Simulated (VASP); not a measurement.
Wanted: the native input for a VASP 6.6.1 run.

```
Task                   : single point
Functional             : r2SCAN
Dispersion             : rVV10
Potentials or basis    : VASP PAW PBE potentials, release 64 (Hf_pv, O)
Cutoff                 : 660 eV
k mesh                 : 8 × 8 × 8
Occupations            : gaussian, width 0.02 eV
Spin                   : no spin polarisation
Dipole correction      : no
Further INCAR settings : ALGO = Normal; EDIFF = 1e-06; NBANDS = 18
```

The system is HfO2.

```
Hf O
1.0
     0.00000    2.52370    2.52370
     2.52370    0.00000    2.52370
     2.52370    2.52370    0.00000
Hf O
1 2
Direct
  0.00000 0.00000 0.00000
  0.25000 0.25000 0.25000
  0.75000 0.75000 0.75000
```

These files were run (other wordings do the same):

POSCAR

```
HfO2
1.0
    0.0000000000      2.5237004763      2.5237004763
    2.5237004763      0.0000000000      2.5237004763
    2.5237004763      2.5237004763      0.0000000000
Hf O
1 2
Direct
    0.0000000000      0.0000000000      0.0000000000
    0.2500000000      0.2500000000      0.2500000000
    0.7500000000      0.7500000000      0.7500000000
```

INCAR.step1

```
  ALGO = Normal
  EDIFF = 1E-5
  ENCUT = 660
  GGA = PE
  GGA_COMPAT = False
  ISMEAR = 0
  LASPH = True
  LCHARG = False
  LREAL = False
  LWAVE = True
  NBANDS = 18
  NELM = 120
  PREC = Accurate
  SIGMA = 0.02
```

INCAR.step2

```
  ALGO = Normal
  BPARAM = 11.95
  CPARAM = 0.0093
  EDIFF = 1E-6
  ENCUT = 660
  GGA_COMPAT = False
  ISIF = 2
  ISMEAR = 0
  ISTART = 1
  IVDW_NL = 2
  LASPH = True
  LCHARG = False
  LMIXTAU = True
  LREAL = False
  LUSE_VDW = True
  LWAVE = False
  METAGGA = R2SCAN
  NBANDS = 18
  NELM = 120
  PREC = Accurate
  SIGMA = 0.02
```

KPOINTS

```
k-points
0
Gamma
  8 8 8
```

Potentials or basis: VASP PAW PBE potentials, release 64 (Hf_pv, O).

The run is started by

```console
$ cat potpaw_PBE.64/Hf_pv/POTCAR potpaw_PBE.64/O/POTCAR > POTCAR
$ cp INCAR.step1 INCAR
$ mpirun -np 1 vasp_std > vasp.out
$ cp INCAR.step2 INCAR
$ mpirun -np 1 vasp_std > vasp.out
```

Results of the run:

| Property | Result |
| --- | --- |
| Pressure | -4.0 GPa |
| Band gap on the k mesh | 4.30 eV |

Caveat: the cell stands under tension; the PAW data sets were made with another functional, which shifts forces and pressure a little; spin-orbit coupling is left out, which moves the levels of the heavy elements.

Wall time 3 min on 1 thread of Intel Xeon 8481C, with other jobs on the host, peak memory 0.29 GiB.
